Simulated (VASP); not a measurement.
# NbC (Niobocarbide) (Fm-3m) in VASP: further runs

Aim: see how the results for NbC (Niobocarbide) move with the level of theory and the settings. Levels: PBE, LDA. Tasks: single point.

All numbers are computed with VASP 6.6.1; they aren't measurements. Logs are shortened: lines on timing, memory, paths and dates and some standing lists are left out, and cuts for length are marked.

## Step 1: The cell of the first run

The structure is cubic, space group Fm-3m (No. 225). The conventional cell has a = 4.469 Å, b = 4.469 Å, c = 4.469 Å, α = 90.00°, β = 90.00°, γ = 90.00°. Nb (site symmetry m-3m) has 6 C at 2.23 Å within 3.0 Å. Within 3.0 Å of C (site symmetry m-3m) lie 6 Nb at 2.23 Å.

## Step 2: Single point, PBE

Contents of INCAR:

```
SYSTEM = NbC
PREC = Accurate
ENCUT = 600
EDIFF = 1E-6
ISMEAR = 0
SIGMA = 0.018000000000000002
LREAL = .FALSE.
LASPH = .TRUE.
NELM = 120
ALGO = Normal
ISIF = 2
LWAVE = .FALSE.
LCHARG = .FALSE.
GGA = PE
NBANDS = 16
GGA_COMPAT = .FALSE.
```

Contents of KPOINTS:

```
Automatic mesh
0
G
  10 10 10
  0 0 0
```

Contents of POSCAR:

```
NbC
1.0
    0.0000000000      2.2345500000      2.2345500000
    2.2345500000      0.0000000000      2.2345500000
    2.2345500000      2.2345500000      0.0000000000
Nb C
1 1
Direct
    0.0000000000      0.0000000000      0.0000000000
    0.5000000000      0.5000000000      0.5000000000
```

Potentials or basis: VASP PAW PBE potentials, release 64 (Nb_sv, C).

Started as:

```console
cat potpaw_PBE.64/Nb_sv/POTCAR potpaw_PBE.64/C/POTCAR > POTCAR
mpirun -np 1 vasp_std > vasp.out
```

OUTCAR:

```text
SYSTEM = NbC
   PREC = Accurate
   ENCUT = 600
   EDIFF = 1E-6
   ISMEAR = 0
   LREAL = .FALSE.
   LASPH = .TRUE.
   NELM = 120
   ISIF = 2
   GGA = PE

 ion  position               nearest neighbor table
   1  0.000  0.000  0.000-   2 2.23   2 2.23   2 2.23   2 2.23   2 2.23   2 2.23
   2  0.500  0.500  0.500-   1 2.23   1 2.23   1 2.23   1 2.23   1 2.23   1 2.23

  LATTYP: Found a face centered cubic cell.
 ALAT       =     4.4691000000

  Lattice vectors:

 A1 = (   0.0000000000,   2.2345500000,   2.2345500000)
 A2 = (   2.2345500000,   0.0000000000,   2.2345500000)
 A3 = (   2.2345500000,   2.2345500000,   0.0000000000)

Analysis of symmetry for initial positions (statically):
=====================================================================
 Subroutine PRICEL returns:
 Original cell was already a primitive cell.

 Routine SETGRP: Setting up the symmetry group for a
 face centered cubic supercell.

 Subroutine GETGRP returns: Found 48 space group operations
 (whereof 48 operations were pure point group operations)
 out of a pool of 48 trial point group operations.

The static configuration has the point symmetry O_h .

Analysis of symmetry for dynamics (positions and initial velocities):
=====================================================================
 Subroutine PRICEL returns:
 Original cell was already a primitive cell.

 Routine SETGRP: Setting up the symmetry group for a
 face centered cubic supercell.

 Subroutine GETGRP returns: Found 48 space group operations
 (whereof 48 operations were pure point group operations)
 out of a pool of 48 trial point group operations.

The dynamic configuration has the point symmetry O_h .

 Subroutine INISYM returns: Found 48 space group operations
 (whereof 48 operations are pure point group operations),
 and found     1 'primitive' translations

----------------------------------------------------------------------------------------

                                     Primitive cell

  volume of cell :      22.3152

  direct lattice vectors                    reciprocal lattice vectors
     0.000000000  2.234550000  2.234550000    -0.223758699  0.223758699  0.223758699
     2.234550000  0.000000000  2.234550000     0.223758699 -0.223758699  0.223758699
     2.234550000  2.234550000  0.000000000     0.223758699  0.223758699 -0.223758699

  length of vectors
     3.160130916  3.160130916  3.160130916     0.387561435  0.387561435  0.387561435

  position of ions in fractional coordinates (direct lattice)
     0.000000000  0.000000000  0.000000000
     0.500000000  0.500000000  0.500000000

  ion indices of the primitive-cell ions
   primitive index   ion index
                 1           1
                 2           2

----------------------------------------------------------------------------------------

 KPOINTS: Automatic mesh

Automatic generation of k-mesh.
 Grid dimensions read from file:
 generate k-points for:   10   10   10

 Generating k-lattice:

  Cartesian coordinates                     Fractional coordinates (reciprocal lattice)
    -0.022375870  0.022375870  0.022375870     0.100000000  0.000000000  0.000000000
     0.022375870 -0.022375870  0.022375870     0.000000000  0.100000000  0.000000000
     0.022375870  0.022375870 -0.022375870     0.000000000  0.000000000  0.100000000

  Length of vectors
     0.038756143  0.038756143  0.038756143

  Shift w.r.t. Gamma in fractional coordinates (k-lattice)
     0.000000000  0.000000000  0.000000000

 Subroutine IBZKPT returns following result:
 ===========================================

 Found     47 irreducible k-points:

 Following reciprocal coordinates:
            Coordinates               Weight
  0.000000  0.000000  0.000000      1.000000
  0.100000  0.000000  0.000000      8.000000
  0.200000  0.000000  0.000000      8.000000
  0.300000  0.000000  0.000000      8.000000
  0.400000  0.000000  0.000000      8.000000
  0.500000  0.000000  0.000000      4.000000
[... 16 lines left out ...]
  0.300000  0.300000  0.000000      6.000000
  0.400000  0.300000  0.000000     24.000000
 [... further k-points ...]
   k-points           NKPTS =     47   k-points in BZ     NKDIM =     47   number of bands    NBANDS=     16
   number of dos      NEDOS =    301   number of ions     NIONS =      2
   total plane-waves  NPLWV =  21952
   dimension x,y,z NGX =    28 NGY =   28 NGZ =   28
   dimension x,y,z NGXF=    56 NGYF=   56 NGZF=   56
   ions per type =               1   1
   NGX,Y,Z   is equivalent  to a cutoff of  14.73, 14.73, 14.73 a.u.
   NGXF,Y,Z  is equivalent  to a cutoff of  29.46, 29.46, 29.46 a.u.
 SYSTEM =  NbC
   PREC   = accura    normal or accurate (medium, high low for compatibility)
   ISTART =      0    job   : 0-new  1-cont  2-samecut
   ICHARG =      2    charge: 1-file 2-atom 10-const
   ISPIN  =      1    spin polarized calculation?
   LNONCOLLINEAR =      F non collinear calculations
   LSORBIT =      F    spin-orbit coupling
   LASPH  =      T    aspherical Exc in radial PAW
   ENCUT  =  600.0 eV  44.10 Ry    6.64 a.u.   6.31  6.31  6.31*2*pi/ulx,y,z
   NELM   =    120;   NELMIN=  2; NELMDL= -5     # of ELM steps
   EDIFF  = 0.1E-05   stopping-criterion for ELM
   LREAL  =      F    real-space projection
   EDIFFG = 0.1E-04   stopping-criterion for IOM
   NSW    =      0    number of steps for IOM
   IBRION =     -1    ionic relax: 0-MD 1-quasi-New 2-CG
   NFREE  =      0    steps in history (QN), initial steepest desc. (CG)
   ISIF   =      2    stress and relaxation
   ISYM   =      2    0-nonsym 1-usesym 2-fastsym
   POTIM  = 0.5000    time-step for ionic-motion
   TEBEG  =    0.0;   TEEND  =   0.0 temperature during run
   PSTRESS=    0.0 pullay stress
   NELECT =      17.0000    total number of electrons
   NUPDOWN=      -1.0000    fix difference up-down
   EMIN   =  10.00;   EMAX   =-10.00  energy-range for DOS
   EFERMI =   0.00;   METHOD = LEGACY
   ISMEAR =     0;   SIGMA  =   0.02  broadening in eV -4-tet -1-fermi 0-gaus
   EFERMI_NEDOS =   21; number of points for ismear=-14 and -15
   IALGO  =     38    algorithm
   IMIX   =      4    mixing-type and parameters
     AMIX     =   0.40;   BMIX     =  1.00
     AMIX_MAG =   1.60;   BMIX_MAG =  1.00
  volume/ion in A,a.u.               =      11.16        75.30
  Fermi-wavevector in a.u.,A,eV,Ry     =   1.495172  2.825465 30.416346  2.235538
  Thomas-Fermi vector in A             =   2.607351
   LORBIT       =      0    0 simple, 1 ext, 2 COOP (PROOUT), +10 PAW based schemes
   GGA     = PE    functional components
   LHFCALC =     F    Hartree Fock is set to
   AEXX    =    0.0000 exact exchange contribution
   IVDW    =     0    specifies the selected vdW correction
   LEPSILON=     F    determine dielectric tensor
   LRPA    =     F    only Hartree local field effects (RPA)
 non-spin polarized calculation
 Gauss-broadening in eV      SIGMA  =   0.02
  energy-cutoff  :      600.00
  volume of cell :       22.32
 maximum number of plane-waves:       757
 NGX is ok and might be reduce to    28
   NGX = 13   NGY = 13   NGZ = 13

 number of electron      17.0000001 magnetization

 Free energy of the ion-electron system (eV)
  ---------------------------------------------------
  ext. energy  EPLUGINS =         0.00000000
  ---------------------------------------------------
  free energy    TOTEN  =       -20.55485814 eV

  energy without entropy =      -20.55460660  energy(sigma->0) =      -20.55473237

 E-fermi :  12.4222     XC(G=0): -13.0888

 val. band max:       12.4075813985   @ k =  -0.4000   0.4000   0.1000
 cond. band min:      12.6835603346   @ k =  -0.2000   0.2000   0.0000
 fundamental gap:      0.2759789362
 Fermi energy:        12.4222229891

 k-point     1 :       0.0000    0.0000    0.0000
  band No.  band energies     occupation
      1     -43.1833      2.00000
      2     -18.8888      2.00000
      3     -18.8888      2.00000
      4     -18.8888      2.00000
      5      -0.8689      2.00000
      6      11.2725      2.00000
[... 8 lines left out ...]
     15      22.5783      0.00000
     16      34.7927      0.00000

 k-point     2 :       0.1000    0.0000    0.0000
  band No.  band energies     occupation
      1     -43.1732      2.00000
      2     -18.9742      2.00000
      3     -18.8968      2.00000
      4     -18.8968      2.00000
      5      -0.6172      2.00000
      6      10.2989      2.00000
[... 8 lines left out ...]
     15      23.1749      0.00000
     16      33.0679      0.00000

 k-point     3 :       0.2000    0.0000    0.0000
  band No.  band energies     occupation
      1     -43.1466      2.00000
      2     -19.1922      2.00000
      3     -18.9175      2.00000
      4     -18.9175      2.00000
      5       0.0809      2.00000
      6       8.7196      2.00000
[... 8 lines left out ...]
     15      24.5186      0.00000
     16      31.0093      0.00000

 k-point     4 :       0.3000    0.0000    0.0000
  band No.  band energies     occupation
      1     -43.1136      2.00000
      2     -19.4518      2.00000
      3     -18.9430      2.00000
      4     -18.9430      2.00000
      5       1.0789      2.00000
      6       7.1339      2.00000
[... 8 lines left out ...]
     15      25.7814      0.00000
     16      28.3590      0.00000
[... 324 lines left out ...]
 k-point    22 :      -0.2000    0.2000    0.0000
  band No.  band energies     occupation
      1     -43.1021      2.00000
      2     -19.4041      2.00000
      3     -19.1096      2.00000
      4     -18.9334      2.00000
      5       1.2147      2.00000
      6       6.9328      2.00000
[... 8 lines left out ...]
     15      25.4066      0.00000
     16      27.1664      0.00000

 k-point    23 :       0.3000    0.3000    0.0000
  band No.  band energies     occupation
      1     -43.0905      2.00000
      2     -19.3920      2.00000
      3     -19.0774      2.00000
      4     -19.0774      2.00000
      5       0.7203      2.00000
      6       7.1670      2.00000
[... 8 lines left out ...]
     15      26.9066      0.00000
     16      27.7984      0.00000

 k-point    24 :       0.4000    0.3000    0.0000
  band No.  band energies     occupation
      1     -43.0692      2.00000
      2     -19.4971      2.00000
      3     -19.1331      2.00000
      4     -19.1073      2.00000
      5       0.8614      2.00000
      6       7.3785      2.00000
[... 8 lines left out ...]
     15      25.2620      0.00000
     16      27.9814      0.00000

 [... further k-points ...]
[... 5 lines left out ...]
  --------------------------------------------------------------------------------------
  -------------------------------------------------------------------------------------
  Total        0.3497646      0.3497646      0.3497646      0.0000000     -0.0000000      0.0000000
  in kB       25.1122855     25.1122855     25.1122855      0.0000000     -0.0000000      0.0000000
  external PRESSURE =      25.1122855 kB  Pullay stress =       0.0000000 kB

 VOLUME and BASIS-vectors are now :
 -----------------------------------------------------------------------------
  energy-cutoff  :      600.00
  volume of cell :       22.32
      direct lattice vectors                 reciprocal lattice vectors
     0.000000000  2.234550000  2.234550000    -0.223758699  0.223758699  0.223758699
     2.234550000  0.000000000  2.234550000     0.223758699 -0.223758699  0.223758699
     2.234550000  2.234550000  0.000000000     0.223758699  0.223758699 -0.223758699

 POSITION                                       TOTAL-FORCE (eV/Angst)
 -----------------------------------------------------------------------------------
      0.00000      0.00000      0.00000         0.000000     -0.000000      0.000000
      2.23455      2.23455      2.23455        -0.000000      0.000000     -0.000000
 -----------------------------------------------------------------------------------
    total drift:                               -0.000000      0.000000      0.000000

  FREE ENERGIE OF THE ION-ELECTRON SYSTEM (eV)
  ---------------------------------------------------
  free  energy   TOTEN  =       -20.5548581351 eV

  energy  without entropy=      -20.5546066042  energy(sigma->0) =      -20.55473237
```

Wall time 36 s (1 thread of Intel Xeon Platinum 8259CL at 2.50GHz (Skylake/Cascade Lake), shared host); peak memory 0.16 GiB.

What came out:

- Free energy: -20.5549 eV
- Pressure: 2.5 GPa

## Step 3: Single point, LDA

This run uses another cell than the first one, of 10.49 Å³/atom, 0.940 times its volume.

Contents of INCAR:

```
ALGO     = Normal         # electronic algorithm
EDIFF    = 1E-6           # SCF threshold, eV
ENCUT    = 600            # plane-wave cutoff, eV
GGA_COMPAT= F            
ISIF     = 2              # what is computed and relaxed
ISMEAR   = -1             # smearing method
LASPH    = T              # aspherical terms in the spheres
LCHARG   = F              # write CHGCAR
LREAL    = F              # projectors in reciprocal space
LWAVE    = F              # write WAVECAR
NBANDS   = 16             # bands
NELM     = 120            # most SCF steps
PREC     = Accurate       # precision mode
SIGMA    = 0.05           # smearing width, eV
```

Contents of KPOINTS:

```
k-points
0
Gamma
  10 10 10
```

Contents of POSCAR:

```
NbC
1.0
    0.0000000000      2.1889341392      2.1889341392
    2.1889341392      0.0000000000      2.1889341392
    2.1889341392      2.1889341392      0.0000000000
Nb C
1 1
Direct
    0.0000000000      0.0000000000      0.0000000000
    0.5000000000      0.5000000000      0.5000000000
```

Potentials or basis: VASP PAW LDA potentials, release 64 (Nb_sv, C).

Started as:

```console
cat potpaw_LDA.64/Nb_sv/POTCAR potpaw_LDA.64/C/POTCAR > POTCAR
mpirun -np 1 vasp_std > vasp.out
```

It took 23 s on 1 thread of Intel Xeon 6975P-C, shared host; peak memory 0.15 GiB.

The run converged. Its results:

```
Free energy : -22.6312 eV
Pressure    : 11.8 GPa
```

Levels at points of the mesh, in eV from the Fermi level:
```csv
k point,band 5,band 6,band 7,band 8,band 9,band 10,band 11,band 12,band 13,band 14
"(0.00, 0.00, 0.00)",-13.53,-1.38,-1.38,-1.38,-0.19,-0.19,-0.19,0.47,0.47,8.56
"(0.50, 0.00, 0.00)",-9.44,-7.86,-5.38,-5.38,2.42,2.42,3.97,6.07,9.70,9.70
"(0.50, 0.50, 0.00)",-12.25,-4.48,-3.71,-1.21,-1.21,2.27,3.64,3.64,7.39,10.90
```
